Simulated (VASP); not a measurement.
MnPt2, 3 atoms in the cell. It takes space group P-3m1 (No. 164, trigonal). The conventional cell has a = 2.858 Å, b = 2.858 Å, c = 6.533 Å, α = 90.00°, β = 90.00°, γ = 120.00°. Within 3.5 Å of Pt (site symmetry 3m) lie 3 Mn at 2.64 Å and 9 Pt at 2.86 to 2.91 Å. Within 3.5 Å of Mn (site symmetry -3m) lie 6 Pt at 2.64 Å and 6 Mn at 2.86 Å. 

- Program: VASP 6.6.1
- Task: single point
- Functional: r2SCAN
- Potentials or basis: VASP PAW PBE potentials, release 64 (Pt, Mn_pv)
- Cutoff: 550 eV
- k mesh: 17 × 17 × 7
- Occupations: fermi-dirac, width 0.1 eV
- Spin: collinear spin, ferromagnetic start
- Starting moments: [0.0, 0.0, 4.0] μB
- Dipole correction: no
- Further INCAR settings: ALGO = Normal; EDIFF = 1e-06; NBANDS = 28

Potentials or basis: VASP PAW PBE potentials, release 64 (Pt, Mn_pv).

Command:

```console
$ cat potpaw_PBE.64/Pt/POTCAR potpaw_PBE.64/Mn_pv/POTCAR > POTCAR
$ cp INCAR.step1 INCAR
$ mpirun -np 1 vasp_std > vasp.out
$ cp INCAR.step2 INCAR
$ mpirun -np 1 vasp_std > vasp.out
```

Hardware: 1 thread of Oxide Virtual Turin-like Processor, on a shared host.

Question: How long does it take, and how much memory?

Answer: Run time: 45 min on 1 thread of Oxide Virtual Turin-like Processor (shared host), peak memory 0.5 GiB. Counts: k points 204.
